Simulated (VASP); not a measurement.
Input of a VASP 6.6.1 run:

File INCAR:

```
SYSTEM = Ge
  PREC = Accurate
  ENCUT = 410
  EDIFF = 1E-6
  ISMEAR = 0
  SIGMA = 0.03
  LREAL = .FALSE.
  LASPH = .TRUE.
  NELM = 120
  ALGO = Normal
  ISIF = 2
  LWAVE = .FALSE.
  LCHARG = .FALSE.
  LDIPOL = .TRUE.
  IDIPOL = 3
  DIPOL = 0.5 0.5 0.292
  GGA = RE
  IVDW = 12
  NBANDS = 21
  GGA_COMPAT = .FALSE.
  NELMDL = -8
```

The input KPOINTS:

```
regular mesh
0
G
  12 12 1
  0 0 0
```

POSCAR

```
Ge
1.0
    4.0255251618      0.0000000000      0.0000000000
   -2.0127625809      3.4862070537      0.0000000000
    0.0000000000      0.0000000000     25.1599999975
Ge
2
Direct
    0.3333333333      0.6666666667      0.2778106075
    0.6666666667      0.3333333333      0.3056552113
```

Potentials or basis: VASP PAW PBE potentials, release 64 (Ge_d).

The run is started by

```sh
$ cat potpaw_PBE.64/Ge_d/POTCAR > POTCAR
$ mpirun -np 1 vasp_std > vasp.out
```

Question: What does it give for the band gap on the k mesh?

Answer: Zero (filled and empty bands touch).

Question: Estimate the dispersion energy per atom.

Answer: -0.306 eV.

Forces on the atoms (eV/Å):
```
Ge   0.000  0.000  0.002
Ge   0.000  0.000 -0.002
```

Caveat: the PAW data sets were made with another functional, which shifts forces and pressure a little.

Time and hardware: the revPBE+D3(BJ) single point behind this (2 atoms in its input) took 2.4 min (wall time) on one MPI rank of Intel Xeon (Emerald Rapids). The host was shared with other jobs, which can slow a run.
